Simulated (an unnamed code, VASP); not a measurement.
## MgH2 in VASP and in the unnamed code

```
Mg H
1.0
     4.74161    0.00000    0.00000
     0.00000    9.29448    0.00000
     0.00000    0.00000    4.86876
Mg H
8 16
Direct
  0.27381 0.11696 0.03041
  0.22619 0.88304 0.53041
  0.72619 0.61696 0.46959
  0.77381 0.11696 0.46959
  0.77381 0.38304 0.96959
  0.27381 0.38304 0.53041
  0.22619 0.61696 0.03041
  0.72619 0.88304 0.96959
  0.51281 0.47450 0.24230
  0.01281 0.47450 0.25770
  0.01281 0.02550 0.75770
  0.98719 0.52550 0.74230
  0.33903 0.70392 0.37861
  0.33903 0.79608 0.87861
  0.48719 0.97450 0.25770
  0.98719 0.97450 0.24230
  0.83903 0.79608 0.62139
  0.83903 0.70392 0.12139
  0.51281 0.02550 0.74230
  0.48719 0.52550 0.75770
  0.66097 0.20392 0.12139
  0.16097 0.29608 0.87861
  0.16097 0.20392 0.37861
  0.66097 0.29608 0.62139
```

Alike in both runs: task single point; functional PBE; k mesh 6 × 4 × 6; occupations fermi-dirac, width 0.02 eV; no spin polarisation.

|  | VASP | unnamed code |
| --- | --- | --- |
| version | VASP 6.6.1 | unnamed code |
| potentials or method | VASP PAW PBE potentials, release 64 (Mg, H) | plane waves, PAW |
| plane-wave cutoff (eV) | 520 | 420 |
| valence electrons in the cell | 32 | 96 |

```tsv
	VASP	unnamed code	unnamed code less VASP
gap on the k mesh at the Fermi level (eV)	2.02	2.03	+0.008
pressure (GPa)	0.8	1.2	+0.36
traceless stress, the component that is largest in VASP (GPa)	0.13	0.14	+0.004
rms of the force components (eV/Å)	0.016	0.017	+0.0011
```

Atom by atom the forces differ by 0.002 eV/Å (rms over components). VASP's potentials hold 32 valence electrons a cell and the unnamed code's 96, so a difference there can come from the potentials and not from the codes.

Time and hardware:

- unnamed code: 21 s of wall time on 1 NVIDIA H100 GPU, with 4 threads of an AMD EPYC 7R13 (Zen 3).

Each run was timed once on a host shared with other jobs, which can slow it. A time includes anything else that the run computed. The unnamed code was a development build.
